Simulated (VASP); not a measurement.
# CsBr (Fm-3m) in VASP: a series of runs

Runs on CsBr. Level: PBE. Tasks: single point.

Everything below comes from runs of VASP 6.6.1. Logs are shortened: lines on timing, memory, paths and dates and some standing lists are left out, and cuts for length are marked.

## 1. The cell of the first run

Symmetry: Fm-3m, No. 225, cubic system. The conventional cell has a = 7.356 Å, b = 7.356 Å, c = 7.356 Å, α = 90.00°, β = 90.00°, γ = 90.00°. Cs (site symmetry m-3m) has 6 Br at 3.68 Å within 4.8 Å. Br (site symmetry m-3m) has 6 Cs at 3.68 Å within 4.8 Å.

## 2. Single point, PBE

Input file INCAR:

```
SYSTEM = CsBr
PREC     = Accurate       ! precision mode
ENCUT    = 500            ! plane-wave cutoff, eV
EDIFF    = 1E-6           ! SCF threshold, eV
ISMEAR   = 0              ! smearing method
SIGMA    = 0.1            ! smearing width, eV
LREAL    = .False.        ! projectors in reciprocal space
LASPH    = .True.         ! aspherical terms in the spheres
NELM     = 120            ! most SCF steps
ALGO     = Normal         ! electronic algorithm
ISIF     = 2              ! what is computed and relaxed
LWAVE    = .False.        ! write WAVECAR
LCHARG   = .False.        ! write CHGCAR
GGA      = PE             ! functional
NBANDS   = 15             ! bands
GGA_COMPAT= .False.
```

Input file KPOINTS:

```
regular mesh
0
Gamma
  4 4 4
  0 0 0
```

Input file POSCAR:

```
CsBr
1.0
    0.0000000000      3.6780206192      3.6780206192
    3.6780206192      0.0000000000      3.6780206192
    3.6780206192      3.6780206192      0.0000000000
Cs Br
1 1
Direct
    0.0000000000      0.0000000000      0.0000000000
    0.5000000000      0.5000000000      0.5000000000
```

Potentials or basis: VASP PAW PBE potentials, release 64 (Cs_sv, Br).

Started as:

```
$ cat potpaw_PBE.64/Cs_sv/POTCAR potpaw_PBE.64/Br/POTCAR > POTCAR
$ mpirun -np 1 vasp_std > vasp.out
```

OUTCAR:

```text
SYSTEM = CsBr
   PREC = Accurate
   ENCUT = 500
   EDIFF = 1E-6
   ISMEAR = 0
   LREAL = .False.
   LASPH = .True.
   NELM = 120
   ISIF = 2
   GGA = PE

 ion  position               nearest neighbor table
   1  0.000  0.000  0.000-
   2  0.500  0.500  0.500-

  LATTYP: Found a face centered cubic cell.
 ALAT       =     7.3560412384

  Lattice vectors:

 A1 = (   0.0000000000,   3.6780206192,   3.6780206192)
 A2 = (   3.6780206192,   0.0000000000,   3.6780206192)
 A3 = (   3.6780206192,   3.6780206192,   0.0000000000)

Analysis of symmetry for initial positions (statically):
=====================================================================
 Subroutine PRICEL returns:
 Original cell was already a primitive cell.

 Routine SETGRP: Setting up the symmetry group for a
 face centered cubic supercell.

 Subroutine GETGRP returns: Found 48 space group operations
 (whereof 48 operations were pure point group operations)
 out of a pool of 48 trial point group operations.

The static configuration has the point symmetry O_h .

Analysis of symmetry for dynamics (positions and initial velocities):
=====================================================================
 Subroutine PRICEL returns:
 Original cell was already a primitive cell.

 Routine SETGRP: Setting up the symmetry group for a
 face centered cubic supercell.

 Subroutine GETGRP returns: Found 48 space group operations
 (whereof 48 operations were pure point group operations)
 out of a pool of 48 trial point group operations.

The dynamic configuration has the point symmetry O_h .

 Subroutine INISYM returns: Found 48 space group operations
 (whereof 48 operations are pure point group operations),
 and found     1 'primitive' translations

----------------------------------------------------------------------------------------

                                     Primitive cell

  volume of cell :      99.5113

  direct lattice vectors                    reciprocal lattice vectors
     0.000000000  3.678020619  3.678020619    -0.135942685  0.135942685  0.135942685
     3.678020619  0.000000000  3.678020619     0.135942685 -0.135942685  0.135942685
     3.678020619  3.678020619  0.000000000     0.135942685  0.135942685 -0.135942685

  length of vectors
     5.201506642  5.201506642  5.201506642     0.235459638  0.235459638  0.235459638

  position of ions in fractional coordinates (direct lattice)
     0.000000000  0.000000000  0.000000000
     0.500000000  0.500000000  0.500000000

  ion indices of the primitive-cell ions
   primitive index   ion index
                 1           1
                 2           2

----------------------------------------------------------------------------------------

 KPOINTS: regular mesh

Automatic generation of k-mesh.
 Grid dimensions read from file:
 generate k-points for:    4    4    4

 Generating k-lattice:

  Cartesian coordinates                     Fractional coordinates (reciprocal lattice)
    -0.033985671  0.033985671  0.033985671     0.250000000  0.000000000  0.000000000
     0.033985671 -0.033985671  0.033985671     0.000000000  0.250000000  0.000000000
     0.033985671  0.033985671 -0.033985671     0.000000000  0.000000000  0.250000000

  Length of vectors
     0.058864910  0.058864910  0.058864910

  Shift w.r.t. Gamma in fractional coordinates (k-lattice)
     0.000000000  0.000000000  0.000000000

 Subroutine IBZKPT returns following result:
 ===========================================

 Found      8 irreducible k-points:

 Following reciprocal coordinates:
            Coordinates               Weight
  0.000000  0.000000  0.000000      1.000000
  0.250000  0.000000  0.000000      8.000000
  0.500000  0.000000  0.000000      4.000000
  0.250000  0.250000  0.000000      6.000000
  0.500000  0.250000  0.000000     24.000000
 -0.250000  0.250000  0.000000     12.000000
  0.500000  0.500000  0.000000      3.000000
 -0.250000  0.500000  0.250000      6.000000
   k-points           NKPTS =      8   k-points in BZ     NKDIM =      8   number of bands    NBANDS=     15
   number of dos      NEDOS =    301   number of ions     NIONS =      2
   total plane-waves  NPLWV =  64000
   dimension x,y,z NGX =    40 NGY =   40 NGZ =   40
   dimension x,y,z NGXF=    80 NGYF=   80 NGZF=   80
   ions per type =               1   1
   NGX,Y,Z   is equivalent  to a cutoff of  12.78, 12.78, 12.78 a.u.
   NGXF,Y,Z  is equivalent  to a cutoff of  25.57, 25.57, 25.57 a.u.
 SYSTEM =  CsBr
   PREC   = accura    normal or accurate (medium, high low for compatibility)
   ISTART =      0    job   : 0-new  1-cont  2-samecut
   ICHARG =      2    charge: 1-file 2-atom 10-const
   ISPIN  =      1    spin polarized calculation?
   LNONCOLLINEAR =      F non collinear calculations
   LSORBIT =      F    spin-orbit coupling
   LASPH  =      T    aspherical Exc in radial PAW
   ENCUT  =  500.0 eV  36.75 Ry    6.06 a.u.   9.48  9.48  9.48*2*pi/ulx,y,z
   NELM   =    120;   NELMIN=  2; NELMDL= -5     # of ELM steps
   EDIFF  = 0.1E-05   stopping-criterion for ELM
   LREAL  =      F    real-space projection
   EDIFFG = 0.1E-04   stopping-criterion for IOM
   NSW    =      0    number of steps for IOM
   IBRION =     -1    ionic relax: 0-MD 1-quasi-New 2-CG
   NFREE  =      0    steps in history (QN), initial steepest desc. (CG)
   ISIF   =      2    stress and relaxation
   ISYM   =      2    0-nonsym 1-usesym 2-fastsym
   POTIM  = 0.5000    time-step for ionic-motion
   TEBEG  =    0.0;   TEEND  =   0.0 temperature during run
   PSTRESS=    0.0 pullay stress
   NELECT =      16.0000    total number of electrons
   NUPDOWN=      -1.0000    fix difference up-down
   EMIN   =  10.00;   EMAX   =-10.00  energy-range for DOS
   EFERMI =   0.00;   METHOD = LEGACY
   ISMEAR =     0;   SIGMA  =   0.10  broadening in eV -4-tet -1-fermi 0-gaus
   EFERMI_NEDOS =   21; number of points for ismear=-14 and -15
   IALGO  =     38    algorithm
   IMIX   =      4    mixing-type and parameters
     AMIX     =   0.40;   BMIX     =  1.00
     AMIX_MAG =   1.60;   BMIX_MAG =  1.00
  volume/ion in A,a.u.               =      49.76       335.77
  Fermi-wavevector in a.u.,A,eV,Ry     =   0.890206  1.682246 10.782172  0.792467
  Thomas-Fermi vector in A             =   2.011867
   LORBIT       =      0    0 simple, 1 ext, 2 COOP (PROOUT), +10 PAW based schemes
   GGA     = PE    functional components
   LHFCALC =     F    Hartree Fock is set to
   AEXX    =    0.0000 exact exchange contribution
   IVDW    =     0    specifies the selected vdW correction
   LEPSILON=     F    determine dielectric tensor
   LRPA    =     F    only Hartree local field effects (RPA)
 non-spin polarized calculation
 Gauss-broadening in eV      SIGMA  =   0.10
  energy-cutoff  :      500.00
  volume of cell :       99.51
 maximum number of plane-waves:      2565
 NGX is ok and might be reduce to    40
   NGX = 19   NGY = 19   NGZ = 19

 number of electron      15.9999997 magnetization

 Free energy of the ion-electron system (eV)
  ---------------------------------------------------
  ext. energy  EPLUGINS =         0.00000000
  ---------------------------------------------------
  free energy    TOTEN  =        -6.10390574 eV

  energy without entropy =       -6.10390574  energy(sigma->0) =       -6.10390574

 E-fermi :  -1.1466     XC(G=0):  -6.9396

 val. band max:       -1.6529957178   @ k =   0.0000   0.0000   0.0000
 cond. band min:       2.6427153421   @ k =   0.0000   0.0000   0.0000
 fundamental gap:      4.2957110599
 Fermi energy:        -1.1466342896

 k-point     1 :       0.0000    0.0000    0.0000
  band No.  band energies     occupation
      1     -21.0687      2.00000
      2     -13.6713      2.00000
      3      -7.8305      2.00000
      4      -7.8305      2.00000
      5      -7.8305      2.00000
      6      -1.6530      2.00000
      7      -1.6530      2.00000
      8      -1.6530      2.00000
      9       2.6427      0.00000
     10       4.8017      0.00000
     11       4.8017      0.00000
     12       4.8017      0.00000
     13       5.5556      0.00000
     14       5.5556      0.00000
     15       8.3177      0.00000

 k-point     2 :       0.2500    0.0000    0.0000
  band No.  band energies     occupation
      1     -21.0598      2.00000
      2     -13.6877      2.00000
      3      -7.8596      2.00000
      4      -7.8344      2.00000
      5      -7.8344      2.00000
      6      -2.0313      2.00000
      7      -1.8253      2.00000
      8      -1.8253      2.00000
      9       3.7829      0.00000
     10       4.7372      0.00000
     11       5.4124      0.00000
     12       5.4124      0.00000
     13       6.3634      0.00000
     14       6.3634      0.00000
     15       9.6225      0.00000

 k-point     3 :       0.5000    0.0000    0.0000
  band No.  band energies     occupation
      1     -21.0509      2.00000
      2     -13.7042      2.00000
      3      -7.8889      2.00000
      4      -7.8381      2.00000
      5      -7.8381      2.00000
      6      -2.3296      2.00000
      7      -1.9833      2.00000
      8      -1.9833      2.00000
      9       5.0143      0.00000
     10       5.2048      0.00000
     11       6.4543      0.00000
     12       6.4543      0.00000
     13       8.0526      0.00000
     14       8.0528      0.00000
     15       8.1474      0.00000
[... 55 lines left out ...]
 k-point     7 :       0.5000    0.5000    0.0000
  band No.  band energies     occupation
      1     -21.0466      2.00000
      2     -13.6645      2.00000
      3      -8.0995      2.00000
      4      -7.9379      2.00000
      5      -7.9379      2.00000
      6      -1.7834      2.00000
      7      -1.6871      2.00000
      8      -1.6871      2.00000
      9       3.4453      0.00000
     10       4.9558      0.00000
     11       6.4371      0.00000
     12       6.8875      0.00000
     13       6.9288      0.00000
     14       7.6626      0.00000
     15       7.6626      0.00000

 k-point     8 :      -0.2500    0.5000    0.2500
  band No.  band energies     occupation
      1     -21.0462      2.00000
      2     -13.6770      2.00000
      3      -8.0193      2.00000
      4      -8.0193      2.00000
      5      -7.8435      2.00000
      6      -2.0410      2.00000
      7      -1.7579      2.00000
      8      -1.7579      2.00000
      9       4.7236      0.00000
     10       4.7236      0.00000
     11       5.6882      0.00000
     12       6.4423      0.00000
     13       7.6856      0.00000
     14       7.7354      0.00000
     15       9.0680      0.00000

------------------------ aborting loop because EDIFF is reached ----------------------------------------

  FORCE on cell =-STRESS in cart. coord.  units (eV):
  Direction    XX          YY          ZZ          XY          YZ          ZX
  --------------------------------------------------------------------------------------
  -------------------------------------------------------------------------------------
  Total        0.1079423      0.1079423      0.1079423     -0.0000000      0.0000000     -0.0000000
  in kB        1.7379200      1.7379200      1.7379200     -0.0000000      0.0000000     -0.0000000
  external PRESSURE =       1.7379200 kB  Pullay stress =       0.0000000 kB

 VOLUME and BASIS-vectors are now :
 -----------------------------------------------------------------------------
  energy-cutoff  :      500.00
  volume of cell :       99.51
      direct lattice vectors                 reciprocal lattice vectors
     0.000000000  3.678020619  3.678020619    -0.135942685  0.135942685  0.135942685
     3.678020619  0.000000000  3.678020619     0.135942685 -0.135942685  0.135942685
     3.678020619  3.678020619  0.000000000     0.135942685  0.135942685 -0.135942685

 POSITION                                       TOTAL-FORCE (eV/Angst)
 -----------------------------------------------------------------------------------
      0.00000      0.00000      0.00000        -0.000000     -0.000000     -0.000000
      3.67802      3.67802      3.67802         0.000000      0.000000      0.000000
 -----------------------------------------------------------------------------------
    total drift:                                0.000000     -0.000000      0.000000

  FREE ENERGIE OF THE ION-ELECTRON SYSTEM (eV)
  ---------------------------------------------------
  free  energy   TOTEN  =        -6.1039057393 eV

  energy  without entropy=       -6.1039057393  energy(sigma->0) =       -6.10390574
```

Run time: 12 s. Hardware: 1 thread of Intel Xeon Platinum 8488C (Sapphire Rapids), shared host; peak memory 0.23 GiB.

What came out:

* Free energy: -6.1039 eV
* Pressure: 0.2 GPa
* Band gap on the k mesh: 4.30 eV

Levels at points of the mesh, in eV from the valence-band top:
| k point | band 5 | band 6 | band 7 | band 8 | band 9 | band 10 | band 11 | band 12 |
| --- | --- | --- | --- | --- | --- | --- | --- | --- |
| (0.00, 0.00, 0.00) | -6.18 | 0.00 | 0.00 | 0.00 | 4.30 | 6.45 | 6.45 | 6.45 |
| (0.50, 0.00, 0.00) | -6.19 | -0.68 | -0.33 | -0.33 | 6.67 | 6.86 | 8.11 | 8.11 |
| (0.50, 0.50, 0.00) | -6.28 | -0.13 | -0.03 | -0.03 | 5.10 | 6.61 | 8.09 | 8.54 |

Caveat: spin-orbit coupling is left out, which moves the levels of the heavy elements.

## 3. Single point, PBE

This run uses another cell than the first one, of 50.01 Å³/atom.

Input file INCAR:

```
ALGO     = Normal         # electronic algorithm
EDIFF    = 1E-6           # SCF threshold, eV
ENCUT    = 500            # plane-wave cutoff, eV
GGA      = PE             # functional
GGA_COMPAT= False        
ISIF     = 2              # what is computed and relaxed
ISMEAR   = 0              # smearing method
LASPH    = True           # aspherical terms in the spheres
LCHARG   = False          # write CHGCAR
LREAL    = False          # projectors in reciprocal space
LWAVE    = False          # write WAVECAR
NBANDS   = 15             # bands
NELM     = 120            # most SCF steps
PREC     = Accurate       # precision mode
SIGMA    = 0.02           # smearing width, eV
```

Input file KPOINTS:

```
k-points
0
Gamma
  6 6 6
```

Input file POSCAR:

```
CsBr
1.0
    0.0000000000      3.6843073626      3.6843073626
    3.6843073626      0.0000000000      3.6843073626
    3.6843073626      3.6843073626      0.0000000000
Cs Br
1 1
Direct
    0.0000000000      0.0000000000      0.0000000000
    0.5000000000      0.5000000000      0.5000000000
```

Potentials or basis: VASP PAW PBE potentials, release 64 (Cs_sv, Br).

Started as:

```
$ cat potpaw_PBE.64/Cs_sv/POTCAR potpaw_PBE.64/Br/POTCAR > POTCAR
$ mpirun -np 1 vasp_std > vasp.out
```

It took 28 s on 1 thread of Intel Xeon Platinum 8488C (Sapphire Rapids), shared host; peak memory 0.24 GiB.

The run converged. Its results:

| Item | Value |
| --- | --- |
| Free energy | -6.1045 eV |
| Pressure | 0.1 GPa |
| Band gap on the k mesh | 4.28 eV |

Levels at points of the mesh, in eV from the valence-band top:
```tsv
k point	band 4	band 5	band 6	band 7	band 8	band 9	band 10	band 11	band 12	band 13
(0.00, 0.00, 0.00)	-6.19	-6.19	0.00	0.00	0.00	4.28	6.45	6.45	6.45	7.20
(0.50, 0.00, 0.00)	-6.20	-6.20	-0.67	-0.33	-0.33	6.65	6.84	8.09	8.09	9.68
(0.50, 0.50, 0.00)	-6.29	-6.29	-0.13	-0.04	-0.04	5.10	6.59	8.08	8.52	8.56
```

Caveat: spin-orbit coupling is left out, which moves the levels of the heavy elements.
